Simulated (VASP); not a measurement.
Set up this calculation in VASP 6.6.1, as the native input.

| Property | Result |
| --- | --- |
| Task | single point |
| Functional | PBE |
| Potentials or basis | VASP PAW PBE potentials, release 64 (Sn_d, H) |
| Cutoff | 500 eV |
| k mesh | 5 × 5 × 5 |
| Occupations | gaussian, width 0.15 eV |
| Spin | no spin polarisation |
| Dipole correction | no |
| Further INCAR settings | ALGO = Normal; EDIFF = 1e-06; NBANDS = 15 |

The structure of SnH2 lies in POSCAR:

```
SnH2
1.0
   -1.5103394201      2.7504195432      3.0998430594
    1.5103394201     -2.7504195432      3.0998430594
    1.5103394201      2.7504195432     -3.0998430594
Sn H
1 2
Direct
    0.0000000000      0.5000000000      0.5000000000
    0.5000000000      0.6261665681      0.1261665681
    0.5000000000      0.3738334319      0.8738334319
```

The input as run:

INCAR

```
ALGO = Normal
EDIFF = 1E-6
ENCUT = 500
GGA = PE
GGA_COMPAT = False
ISIF = 2
ISMEAR = 0
LASPH = True
LCHARG = False
LREAL = False
LWAVE = False
NBANDS = 15
NELM = 120
PREC = Accurate
SIGMA = 0.15
```

KPOINTS

```
k-points
0
Gamma
  5 5 5
```

Potentials or basis: VASP PAW PBE potentials, release 64 (Sn_d, H).

Launch:

```bash
$ cat potpaw_PBE.64/Sn_d/POTCAR potpaw_PBE.64/H/POTCAR > POTCAR
$ mpirun -np 1 vasp_std > vasp.out
```

Results of the run:

* Pressure: 0.2 GPa
* Largest force: 0.028 eV/Å
* Band gap on the k mesh: zero (band 8 reaches 4.29 eV, above the bottom of band 9 at 1.45 eV)

Caveat: the k points lie up to 0.47 Å⁻¹ apart; spin-orbit coupling is left out, which moves the levels of the heavy elements.

It took 30 s on 1 thread of Intel Xeon 8259CL (shared host), peak memory 0.18 GiB.
